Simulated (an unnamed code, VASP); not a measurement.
**One calculation of Cd3O4, two programs**

Contents of INCAR:

```
PREC     = Accurate       # precision mode
ENCUT    = 800            # plane-wave cutoff, eV
EDIFF    = 1E-7           # SCF threshold, eV
ISMEAR   = 0              # smearing method
SIGMA    = 0.1            # smearing width, eV
LREAL    = F              # projectors in reciprocal space
LASPH    = T              # aspherical terms in the spheres
NELM     = 120            # most SCF steps
ALGO     = Normal         # electronic algorithm
ISIF     = 3              # what is computed and relaxed
LWAVE    = F              # write WAVECAR
LCHARG   = F              # write CHGCAR
GGA      = PE             # functional
IBRION   = 2              # ionic algorithm
NSW      = 90             # ionic steps
EDIFFG   = -0.04          # ionic threshold
GGA_COMPAT= F            
NELMIN   = 4            
KPAR     = 8
```

File KPOINTS:

```
regular mesh
0
Gamma
  6 6 6
```

Contents of POSCAR:

```
Cd3O4
1.0
    1.7388304875      1.0039142501     10.2204921368
   -1.7388304875      1.0039142501     10.2204921368
    0.0000000000     -2.0078285000     10.2204921368
Cd O
3 4
Direct
    0.0000000000      0.0000000000      0.0000000000
    0.5714000000      0.5714000000      0.5714000000
    0.4286000000      0.4286000000      0.4286000000
    0.8571000000      0.8571000000      0.8571000000
    0.1429000000      0.1429000000      0.1429000000
    0.7143000000      0.7143000000      0.7143000000
    0.2857000000      0.2857000000      0.2857000000
```

Input for the unnamed code:

```yaml
crystal:
  lattice:
    - [1.7388304875, 1.0039142501, 10.2204921368]
    - [-1.7388304875, 1.0039142501, 10.2204921368]
    - [0.0, -2.0078285, 10.2204921368]
  atoms:
    - { symbol: Cd, position: [0.0, 0.0, 0.0] }
    - { symbol: Cd, position: [0.5714, 0.5714, 0.5714] }
    - { symbol: Cd, position: [0.4286, 0.4286, 0.4286] }
    - { symbol: O, position: [0.8571, 0.8571, 0.8571] }
    - { symbol: O, position: [0.1429, 0.1429, 0.1429] }
    - { symbol: O, position: [0.7143, 0.7143, 0.7143] }
    - { symbol: O, position: [0.2857, 0.2857, 0.2857] }
basis:
  ecutwfc: 420
kpoints:
  mp_grid: { grid: [6, 6, 6] }
hamiltonian:
  xc: pbe
scf:
  occupations: { method: gaussian, width: 0.1 }
  lower_state_search: "off"
output:
  forces: true
  stress: true
  eigenvalues: true
relax:
  adjacent_minimum: "off"
  f_tol: 0.04
  max_steps: 70
  cell: { stress_tol: 0.4 }
```

Alike in both runs: task relaxation of cell and atoms; functional PBE; k mesh 6 × 6 × 6; occupations gaussian, width 0.1 eV; no spin polarisation.

|  | VASP | unnamed code |
| --- | --- | --- |
| version | VASP 6.6.1 | unnamed code |
| potentials or method | VASP PAW PBE potentials, release 64 (Cd, O) | scalar-relativistic, plane waves, PAW |
| plane-wave cutoff (eV) | 800 | 420 |
| valence electrons in the cell | 60 | 84 |

VASP gave:

```
gap on the k mesh at the Fermi level, each at its own relaxed structure (eV)  : none
relaxed volume (Å³/atom)                                                      : 13.66
relaxed length of the cell vector where the two differ most in proportion (Å) : 9.481
```

Problem. What did the unnamed code give for the same quantities?

Solution. gap on the k mesh at the Fermi level, each at its own relaxed structure (eV): none; relaxed volume (Å³/atom): 13.58; relaxed length of the cell vector where the two differ most in proportion (Å): 9.525.

A gap of «none» marks a metal or a gap that the smearing closes. VASP's potentials hold 60 valence electrons a cell and the unnamed code's 84, so a difference there can come from the potentials and not from the codes.

How long it took:

- unnamed code: 141 s of wall time on 1 thread (processor not recorded), started by `dft run input.yaml --threads 1 --pin off --max-ram 2560MiB --backend cpu --events-out ev --progress --plain --runs-dir out`.

Each time is that of a single run on a host shared with other jobs, which can slow it. The unnamed code's time covers its whole relaxation, of 7 steps. The unnamed code was a development build.
